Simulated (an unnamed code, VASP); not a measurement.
## One calculation of SrCl2, two programs

```
Sr Cl
1.0
     0.00000    3.56611    3.56611
     3.56611    0.00000    3.56611
     3.56611    3.56611    0.00000
Sr Cl
1 2
Direct
  0.00000 0.00000 0.00000
  0.25000 0.25000 0.25000
  0.75000 0.75000 0.75000
```

Alike in both runs: task relaxation of the atoms; functional r2SCAN; k mesh 8 × 8 × 8; occupations fermi-dirac, width 0.02 eV; no spin polarisation.

```csv
,VASP,unnamed code
version,VASP 6.6.1,unnamed code
potentials or method,"VASP PAW PBE potentials, release 64 (Sr_sv, Cl)",PAW plane waves
plane-wave cutoff (eV),520,500
valence electrons in the cell,24,24
```

|  | VASP | unnamed code | unnamed code less VASP |
| --- | --- | --- | --- |
| gap on the k mesh at the Fermi level, each at its own relaxed structure (eV) | 5.72 | 5.72 | -0.002 |

VASP's potentials were made for PBE, not for r2SCAN. The unnamed code's warnings: stress scf threshold loose.

Noted on VASP's run: the relaxation stopped at its first step, so nothing moved.

Cost of the runs:

- unnamed code: 16 s of wall time on 2 threads of an Arm Neoverse N1, started by `dft run input.yaml --threads 2 --pin off --max-ram 5632MiB --backend cpu --events-out ev --progress --plain --runs-dir out`.

Each time is that of a single run on a shared host, so it is rough. The unnamed code's time covers its whole relaxation. The unnamed code was a development build. These times show the scale of the cost.
